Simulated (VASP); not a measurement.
# Al31N32 (a cell with a defect) in VASP: further runs, part 2 of 2

VASP 6.6.1. Earlier steps stand in the parts before.

## 3. Relaxation of the atoms, PBEsol, collinear spin

The input, INCAR:

```
SYSTEM = Al31N32
PREC = Accurate
ENCUT = 520
EDIFF = 1E-7
ISMEAR = -1
SIGMA = 0.05
LREAL = Auto
LASPH = .TRUE.
NELM = 200
ALGO = Normal
ISIF = 2
LWAVE = .FALSE.
LCHARG = .FALSE.
ISPIN = 2
MAGMOM = 0 0 0 0 0 0 0 0 0 0 0 0 0 0 0 0 0 0 0 0 0 0 0 0 0 0 0 0 0 0 0 0 0 0 0 0 0 0 0.25 0 0.25 0 0 0 0 0 0 0 0 0.25 0 0 0 0 0 0 0 0 0 0.25 0 0 0
LORBIT = 11
NUPDOWN = 1.0
GGA = PS
IBRION = 2
NSW = 100
EDIFFG = -0.03
ISYM = -1
GGA_COMPAT = .FALSE.
NELMIN = 4
KPAR = 1
```

The input, KPOINTS:

```
explicit points
1
Reciprocal
  0.25000000   0.25000000   0.25000000 1
```

The input, POSCAR:

```
Al31N32
1.0
    8.7554440000      0.0000000000      0.0000000000
    0.0000000000      8.7554440000      0.0000000000
    0.0000000000      0.0000000000      8.7554440000
Al N
31 32
Direct
    0.0011440000      0.0009130000      0.0013960000
    0.9978120000      0.0036240000      0.4995440000
    0.9959190000      0.4995650000      0.0033120000
    0.0012200000      0.5042600000      0.5047470000
    0.4993330000      0.9970160000      0.0010150000
    0.5040510000      0.0001040000      0.5009320000
    0.4992250000      0.4956830000      0.9953800000
    0.2514440000      0.2488870000      0.9992330000
    0.2505530000      0.2444000000      0.5012900000
    0.2481840000      0.7553300000      0.0000060000
    0.2499050000      0.7502650000      0.5016630000
    0.7480290000      0.2497900000      0.9964220000
    0.7489200000      0.2501570000      0.5030980000
    0.7518960000      0.7470020000      0.0018740000
    0.7511050000      0.7524450000      0.4998690000
    0.2500050000      0.0041390000      0.2480050000
    0.2539490000      0.9978780000      0.7469490000
    0.2511820000      0.4961620000      0.2505900000
    0.2515890000      0.5010630000      0.7520440000
    0.7485090000      0.9996570000      0.2509510000
    0.7513630000      0.9988290000      0.7508790000
    0.7494840000      0.5064070000      0.2501390000
    0.7453120000      0.4962980000      0.7509940000
    0.0031090000      0.2507850000      0.2502240000
    0.0020540000      0.2478680000      0.7494060000
    0.0004330000      0.7510200000      0.2479780000
    0.0001470000      0.7491860000      0.7496290000
    0.4982330000      0.2514130000      0.2526580000
    0.4990990000      0.2466760000      0.7481800000
    0.5046870000      0.7483460000      0.2541890000
    0.4990910000      0.7488390000      0.7553740000
    0.1209270000      0.1258920000      0.1233490000
    0.1239180000      0.1272740000      0.6274830000
    0.1222310000      0.6230010000      0.1248490000
    0.1231220000      0.6261280000      0.6300470000
    0.6305290000      0.1258000000      0.1217760000
    0.6247720000      0.1203720000      0.6243710000
    0.6288800000      0.6238610000      0.1226760000
    0.6283020000      0.6263350000      0.6261020000
    0.3752710000      0.3697670000      0.1249060000
    0.3740390000      0.3750720000      0.6248150000
    0.3747610000      0.8785940000      0.1245520000
    0.3756540000      0.8751160000      0.6264130000
    0.8736100000      0.3772020000      0.1212990000
    0.8756970000      0.3716200000      0.6229430000
    0.8773970000      0.8742250000      0.1259490000
    0.8781300000      0.8721770000      0.6262300000
    0.3752690000      0.1259990000      0.3704200000
    0.3727960000      0.1234220000      0.8752690000
    0.3742430000      0.6261970000      0.3759660000
    0.3785170000      0.6253310000      0.8771220000
    0.8716560000      0.1226140000      0.3754020000
    0.8754750000      0.1292540000      0.8749700000
    0.8777410000      0.6223270000      0.3751640000
    0.8785550000      0.6204050000      0.8722120000
    0.1170440000      0.3719070000      0.3737430000
    0.1287510000      0.3769320000      0.8750920000
    0.1234390000      0.8687690000      0.3722430000
    0.1268820000      0.8724960000      0.8766780000
    0.6248820000      0.3752000000      0.3762320000
    0.6240860000      0.3740430000      0.8746480000
    0.6250540000      0.8786150000      0.3755460000
    0.6247840000      0.8749680000      0.8702560000
```

Potentials or basis: VASP PAW PBE potentials, release 64 (Al, N).

The run is started by

```
$ cat potpaw_PBE.64/Al/POTCAR potpaw_PBE.64/N/POTCAR > POTCAR
$ mpirun -np 4 vasp_std > vasp.out
```

OUTCAR:

```text
SYSTEM = Al31N32
   PREC = Accurate
   ENCUT = 520
   EDIFF = 1E-7
   ISMEAR = -1
   LREAL = Auto
   LASPH = .TRUE.
   NELM = 200
   ISIF = 2
   ISPIN = 2
   LORBIT = 11
   NUPDOWN = 1.0
   GGA = PS
   IBRION = 2
   NSW = 100
   EDIFFG = -0.03
   ISYM = -1
   NELMIN = 4

 ion  position               nearest neighbor table
   1  0.001  0.001  0.001-  32 1.85  46 1.90  59 1.92  53 1.92  10 3.05  16 3.07  26 3.07   8 3.08
                            24 3.09  25 3.09  21 3.10  12 3.11  20 3.11  14 3.12  27 3.12  17 3.14
   2  0.998  0.004  0.500-  52 1.87  33 1.91  47 1.91  58 1.96   9 3.06  25 3.06  13 3.07  24 3.07
                            21 3.08  15 3.08  20 3.08  17 3.12  16 3.12  26 3.12  27 3.12  11 3.13
   3  0.996  0.500  0.003-  44 1.83  55 1.87  34 1.88  57 1.94  14 3.04  22 3.05  24 3.07  26 3.07
                            12 3.08  18 3.11  23 3.11  27 3.12  25 3.13   8 3.13  19 3.14  10 3.15
   4  0.001  0.504  0.505-  35 1.87  54 1.88  45 1.90  56 1.92  27 3.03  11 3.06  19 3.08  15 3.09
                            25 3.10  23 3.11  26 3.12  18 3.12  22 3.13  13 3.14  24 3.15   9 3.15
   5  0.499  0.997  0.001-  42 1.85  63 1.91  49 1.91  36 1.93  10 3.05  31 3.06  16 3.07  20 3.09
                            17 3.09   8 3.09  12 3.10  30 3.11  21 3.11  29 3.11  14 3.11  28 3.13
   6  0.504  0.000  0.501-  37 1.84  62 1.86  43 1.92  48 1.95  29 3.06  20 3.06  15 3.06  13 3.06
                            17 3.07  21 3.08   9 3.08  30 3.09  28 3.09  11 3.12  31 3.13  16 3.14
   7  0.499  0.496  0.995-  61 1.86  51 1.86  40 1.92  38 1.95  23 3.04  19 3.04  31 3.05   8 3.06
                            12 3.06  29 3.07  28 3.11  18 3.12  14 3.12  22 3.13  10 3.16  30 3.17
   8  0.251  0.249  0.999-  40 1.87  49 1.87  57 1.90  32 1.91  16 3.06   7 3.06   1 3.08  18 3.09
                            29 3.09  25 3.09  24 3.09  19 3.09   5 3.09  28 3.10  17 3.12   3 3.13
   9  0.251  0.244  0.501-  33 1.87  48 1.89  41 1.91  56 1.96  17 3.05   2 3.06  16 3.06  29 3.07
[... 63 lines left out ...]
  50  0.374  0.626  0.376-  11 1.89  30 1.89  18 1.91
  51  0.379  0.625  0.877-  31 1.85   7 1.86  19 1.90  10 1.94
  52  0.872  0.123  0.375-   2 1.87  20 1.87  13 1.91  24 1.95
  53  0.875  0.129  0.875-  12 1.87  25 1.87  21 1.91   1 1.92
  54  0.878  0.622  0.375-  22 1.87   4 1.88  26 1.91  15 1.93
  55  0.879  0.620  0.872-   3 1.87  27 1.89  23 1.92  14 1.94
  56  0.117  0.372  0.374-  24 1.81   4 1.92  18 1.93   9 1.96
  57  0.129  0.377  0.875-  19 1.87   8 1.90  25 1.93   3 1.94
  58  0.123  0.869  0.372-  26 1.85  11 1.89  16 1.95   2 1.96
  59  0.127  0.872  0.877-  10 1.83  27 1.91   1 1.92  17 1.93
  60  0.625  0.375  0.376-  28 1.89  13 1.90  22 1.93
  61  0.624  0.374  0.875-  23 1.86   7 1.86  12 1.87  29 1.91
  62  0.625  0.879  0.376-   6 1.86  20 1.87  30 1.88  15 1.90
  63  0.625  0.875  0.870-  31 1.86  21 1.87   5 1.91  14 1.95

IMPORTANT INFORMATION: All symmetrisations will be switched off!
NOSYMM: (Re-)initialisation of all symmetry stuff for point group C_1.

----------------------------------------------------------------------------------------

                                     Primitive cell

  volume of cell :     671.1731

  direct lattice vectors                    reciprocal lattice vectors
     8.755444000  0.000000000  0.000000000     0.114214653  0.000000000  0.000000000
     0.000000000  8.755444000  0.000000000     0.000000000  0.114214653  0.000000000
     0.000000000  0.000000000  8.755444000     0.000000000  0.000000000  0.114214653

  length of vectors
     8.755444000  8.755444000  8.755444000     0.114214653  0.114214653  0.114214653

  position of ions in fractional coordinates (direct lattice)
     0.001144000  0.000913000  0.001396000
     0.997812000  0.003624000  0.499544000
     0.995919000  0.499565000  0.003312000
     0.001220000  0.504260000  0.504747000
     0.499333000  0.997016000  0.001015000
     0.504051000  0.000104000  0.500932000
[... 55 lines left out ...]
     0.625054000  0.878615000  0.375546000
     0.624784000  0.874968000  0.870256000
[... 136 lines left out ...]

 number of electron     252.9999989 magnetization       0.9999999

 Free energy of the ion-electron system (eV)
  ---------------------------------------------------
  ext. energy  EPLUGINS =         0.00000000
  ---------------------------------------------------
  free energy    TOTEN  =      -484.21381230 eV

  energy without entropy =     -484.18928942  energy(sigma->0) =     -484.20155086

------------------------ aborting loop because EDIFF is reached ----------------------------------------

  FORCE on cell =-STRESS in cart. coord.  units (eV):
  Direction    XX          YY          ZZ          XY          YZ          ZX
  --------------------------------------------------------------------------------------
  -------------------------------------------------------------------------------------
  Total        0.5738311      0.5097239      0.3670888      2.2078857     -0.2113760      1.1557335
  in kB        1.3698094      1.2167771      0.8762887      5.2705100     -0.5045819      2.7588861
  external PRESSURE =       1.1542917 kB  Pullay stress =       0.0000000 kB
[... 272 lines left out ...]
  FREE ENERGIE OF THE ION-ELECTRON SYSTEM (eV)
  ---------------------------------------------------
  free  energy   TOTEN  =      -485.4264359847 eV

  energy  without entropy=     -485.4212016486  energy(sigma->0) =     -485.42381882

[... ionic steps 4 to 13 ...]

--------------------------------------- Ionic step       14  -------------------------------------------

 number of electron     252.9999949 magnetization       0.9999998

------------------------ aborting loop because EDIFF is reached ----------------------------------------
[... 189 lines left out ...]
--------------------------------------- Ionic step       16  -------------------------------------------

 number of electron     252.9999949 magnetization       0.9999998

 Free energy of the ion-electron system (eV)
  ---------------------------------------------------
  ext. energy  EPLUGINS =         0.00000000
  ---------------------------------------------------
  free energy    TOTEN  =      -485.85753108 eV

  energy without entropy =     -485.85216544  energy(sigma->0) =     -485.85484826

 E-fermi :   6.2137     XC(G=0): -10.9875

 val. band max:        5.9762211496   @ k =   0.2500   0.2500   0.2500
 cond. band min:       6.4537672590   @ k =   0.2500   0.2500   0.2500
 fundamental gap:      0.4775461094
 Fermi energy:         6.1059902427

 spin component 1

 k-point     1 :       0.2500    0.2500    0.2500
  band No.  band energies     occupation
      1      -9.1930      1.00000
      2      -8.6576      1.00000
      3      -8.6526      1.00000
      4      -8.5602      1.00000
      5      -8.1692      1.00000
      6      -8.1619      1.00000
[... 130 lines left out ...]
    137      11.2633      0.00000
    138      11.2759      0.00000
 Fermi energy:         6.2137070181

 spin component 2

 k-point     1 :       0.2500    0.2500    0.2500
  band No.  band energies     occupation
      1      -9.1844      1.00000
      2      -8.6875      1.00000
      3      -8.6312      1.00000
      4      -8.5193      1.00000
      5      -8.1970      1.00000
      6      -8.1394      1.00000
[... 130 lines left out ...]
    137      11.2704      0.00000
    138      11.2864      0.00000
 [bands above 138 left out]

------------------------ aborting loop because EDIFF is reached ----------------------------------------

  FORCE on cell =-STRESS in cart. coord.  units (eV):
  Direction    XX          YY          ZZ          XY          YZ          ZX
  --------------------------------------------------------------------------------------
  -------------------------------------------------------------------------------------
  Total        4.8612872      4.9739949      4.8634212     -1.1656404     -1.2293240     -0.3674945
  in kB       11.6045242     11.8735721     11.6096184     -2.7825351     -2.9345561     -0.8772570
  external PRESSURE =      11.6959049 kB  Pullay stress =       0.0000000 kB
[... 78 lines left out ...]
  FREE ENERGIE OF THE ION-ELECTRON SYSTEM (eV)
  ---------------------------------------------------
  free  energy   TOTEN  =      -485.8575310832 eV

  energy  without entropy=     -485.8521654363  energy(sigma->0) =     -485.85484826

 reached required accuracy - stopping structural energy minimisation

 total charge

# of ion       s       p       d       tot
------------------------------------------
    1        0.370   0.447   0.000   0.818
    2        0.373   0.451   0.000   0.824
    3        0.374   0.451   0.000   0.824
    4        0.369   0.442   0.000   0.811
    5        0.373   0.451   0.000   0.824
    6        0.369   0.442   0.000   0.811
[... 55 lines left out ...]
   62        1.218   2.625   0.000   3.843
   63        1.219   2.621   0.000   3.840
--------------------------------------------------
tot         50.625  97.244   0.000 147.869

 magnetization (x)

# of ion       s       p       d       tot
------------------------------------------
    1       -0.000  -0.000   0.000  -0.000
    2        0.001   0.002   0.000   0.003
    3       -0.000   0.002   0.000   0.002
    4        0.000   0.000   0.000   0.000
    5        0.001   0.002   0.000   0.003
    6        0.000   0.000   0.000   0.000
[... 55 lines left out ...]
   62        0.000  -0.001   0.000  -0.001
   63        0.001   0.019   0.000   0.020
--------------------------------------------------
tot          0.025   0.637   0.000   0.662
```

Wall time 23 min (4 MPI ranks of Intel Xeon 6975P-C (Granite Rapids), shared host); peak memory 0.42 GiB.

Results:

| Item | Value |
| --- | --- |
| Free energy | -485.8575 eV |
| Energy gained by relaxing | 26.1 meV/atom |
| Ionic steps | 16 |
| Pressure after relaxing | 1.2 GPa |
| Largest force after relaxing | 0.027 eV/Å |
| Net moment | 1.00 μB per cell |
| Site moments | Al -0.00, +0.00, +0.01, -0.01 (each value once); N +0.00, +0.01, -0.03, -0.00, +0.41, +0.33, -0.04, +0.04, +0.02, -0.47, +0.03, +0.32 (each value once) μB |
| Valence electrons inside the program's atomic spheres | Al 0.82, 0.81, 0.83 (each value once); N 3.84, 3.73, 3.74, 3.83, 3.72, 3.85 (each value once) |

Forces on the atoms (eV/Å):
```
Al  -0.004  0.004 -0.007
Al  -0.001  0.017  0.018
Al  -0.002 -0.002 -0.008
Al  -0.001 -0.010  0.006
Al   0.010  0.007 -0.008
Al   0.003 -0.011  0.003
Al   0.005 -0.007 -0.001
Al  -0.001 -0.001 -0.009
Al  -0.005  0.002  0.003
Al  -0.002 -0.008 -0.007
Al  -0.008 -0.003  0.003
Al   0.001 -0.004  0.002
Al   0.004  0.009  0.005
Al  -0.003  0.004 -0.005
Al   0.001 -0.009  0.002
Al  -0.007  0.004  0.000
Al  -0.013  0.019 -0.013
Al  -0.004  0.002  0.005
Al  -0.004  0.004 -0.007
Al   0.002  0.013  0.003
Al   0.005 -0.005  0.003
Al   0.005 -0.001  0.004
Al   0.011 -0.007  0.000
Al  -0.009 -0.010  0.008
Al   0.000 -0.014 -0.008
Al  -0.014 -0.006  0.003
Al   0.002 -0.002 -0.004
Al  -0.006  0.009  0.006
Al   0.013  0.009 -0.004
Al   0.006 -0.004 -0.002
Al   0.010 -0.002  0.002
N    0.005  0.002  0.001
N    0.016 -0.001 -0.009
N   -0.007  0.003 -0.007
N    0.009 -0.005 -0.001
N   -0.006 -0.009  0.007
N    0.002 -0.001  0.003
N   -0.011  0.010  0.003
N   -0.003  0.004  0.008
N    0.000  0.005 -0.002
N    0.017  0.010 -0.006
N   -0.003  0.010 -0.014
N    0.008 -0.009  0.001
N   -0.002 -0.003  0.005
N    0.001 -0.002  0.009
N   -0.003 -0.005 -0.006
N    0.002  0.003  0.003
N   -0.003 -0.004  0.006
N    0.013  0.004 -0.002
N   -0.004  0.006 -0.005
N   -0.004 -0.005  0.014
N   -0.009  0.006  0.004
N    0.002 -0.011 -0.003
N    0.004  0.000 -0.005
N   -0.003 -0.006  0.002
N    0.020  0.010  0.003
N    0.002  0.002  0.005
N   -0.006  0.008 -0.012
N   -0.003  0.003 -0.004
N   -0.003 -0.005  0.001
N   -0.006 -0.007  0.006
N   -0.012 -0.006 -0.004
N   -0.007 -0.002  0.009
```

Step by step:
| step | energy change (eV) | largest force (eV/Å) | pressure (GPa) |
| --- | --- | --- | --- |
| 1 | 0.0000 | 1.7417 | 0.12 |
| 2 | -1.0695 | 1.0966 | 0.33 |
| 3 | -1.2126 | 1.1678 | 0.10 |
| 4 | -1.2161 | 1.1903 | 0.07 |
| 5 | -1.4303 | 0.8164 | 0.42 |
| 6 | -1.4308 | 0.8041 | 0.44 |
| 7 | -1.5605 | 0.4273 | 0.73 |
| 8 | -1.5697 | 0.3242 | 0.84 |
| 9 | -1.6193 | 0.1628 | 1.01 |
| 10 | -1.6202 | 0.1913 | 1.04 |
| 11 | -1.6383 | 0.1052 | 1.13 |
| 12 | -1.6383 | 0.1048 | 1.13 |
| 13 | -1.6428 | 0.0528 | 1.17 |
| 14 | -1.6428 | 0.0479 | 1.16 |
| 15 | -1.6437 | 0.0397 | 1.17 |
| 16 | -1.6437 | 0.0266 | 1.17 |

Final structure:
```cif
data_structure
_symmetry_space_group_name_H-M 'P 1'
_symmetry_Int_Tables_number 1
_cell_length_a 8.7554
_cell_length_b 8.7554
_cell_length_c 8.7554
_cell_angle_alpha 90.000
_cell_angle_beta 90.000
_cell_angle_gamma 90.000
_cell_volume 671.17
loop_
_atom_site_label
_atom_site_type_symbol
_atom_site_fract_x
_atom_site_fract_y
_atom_site_fract_z
_atom_site_occupancy
Al1 Al 0.00013 0.99955 0.00006 1
Al2 Al 0.99983 0.99961 0.50078 1
Al3 Al 0.99968 0.49947 0.99963 1
Al4 Al 0.00027 0.49929 0.50013 1
Al5 Al 0.50102 0.99966 0.99982 1
Al6 Al 0.50028 0.99963 0.50013 1
Al7 Al 0.50028 0.49926 0.00012 1
Al8 Al 0.25022 0.24884 0.99956 1
Al9 Al 0.25004 0.24878 0.49860 1
Al10 Al 0.24972 0.74982 0.00034 1
Al11 Al 0.24767 0.75171 0.50369 1
Al12 Al 0.75030 0.24887 0.00085 1
Al13 Al 0.75049 0.24911 0.50241 1
Al14 Al 0.75061 0.74959 0.99916 1
Al15 Al 0.75167 0.75015 0.49765 1
Al16 Al 0.25012 0.99958 0.24995 1
Al17 Al 0.24989 0.99995 0.75045 1
Al18 Al 0.24727 0.49579 0.24710 1
Al19 Al 0.25016 0.50178 0.75080 1
Al20 Al 0.75045 0.00005 0.24972 1
Al21 Al 0.75041 0.99881 0.75028 1
Al22 Al 0.75078 0.50177 0.25018 1
Al23 Al 0.75125 0.49610 0.75111 1
Al24 Al 0.99952 0.24892 0.25001 1
Al25 Al 0.00100 0.24888 0.75025 1
Al26 Al 0.00054 0.74983 0.24950 1
Al27 Al 0.99922 0.74966 0.75047 1
Al28 Al 0.49893 0.24900 0.25010 1
Al29 Al 0.50241 0.24897 0.75050 1
Al30 Al 0.50383 0.75167 0.24755 1
Al31 Al 0.49784 0.75012 0.75141 1
N1 N 0.12518 0.12450 0.12513 1
N2 N 0.12468 0.12355 0.62520 1
N3 N 0.12394 0.62494 0.12375 1
N4 N 0.12453 0.62514 0.62602 1
N5 N 0.62527 0.12374 0.12466 1
N6 N 0.62593 0.12357 0.62587 1
N7 N 0.62617 0.62503 0.12442 1
N8 N 0.63996 0.63795 0.63968 1
N9 N 0.37502 0.37383 0.12453 1
N10 N 0.36288 0.36209 0.63848 1
N11 N 0.37491 0.87573 0.12421 1
N12 N 0.37494 0.87512 0.62575 1
N13 N 0.87611 0.37437 0.12460 1
N14 N 0.87666 0.37375 0.62579 1
N15 N 0.87536 0.87475 0.12494 1
N16 N 0.87585 0.87500 0.62521 1
N17 N 0.37506 0.12373 0.37482 1
N18 N 0.37530 0.12341 0.87611 1
N19 N 0.35652 0.64261 0.35642 1
N20 N 0.37485 0.62528 0.87651 1
N21 N 0.87612 0.12349 0.37523 1
N22 N 0.87545 0.12443 0.87539 1
N23 N 0.87678 0.62528 0.37465 1
N24 N 0.87586 0.62443 0.87571 1
N25 N 0.12451 0.37380 0.37479 1
N26 N 0.12475 0.37429 0.87612 1
N27 N 0.12431 0.87577 0.37477 1
N28 N 0.12502 0.87468 0.87530 1
N29 N 0.63831 0.36259 0.36334 1
N30 N 0.62593 0.37376 0.87643 1
N31 N 0.62596 0.87510 0.37485 1
N32 N 0.62540 0.87500 0.87572 1
```

Caveat: the PAW data sets were made with another functional, which shifts forces and pressure a little; the total moment is fixed, so each spin has its own Fermi level and the state may be an excited one.
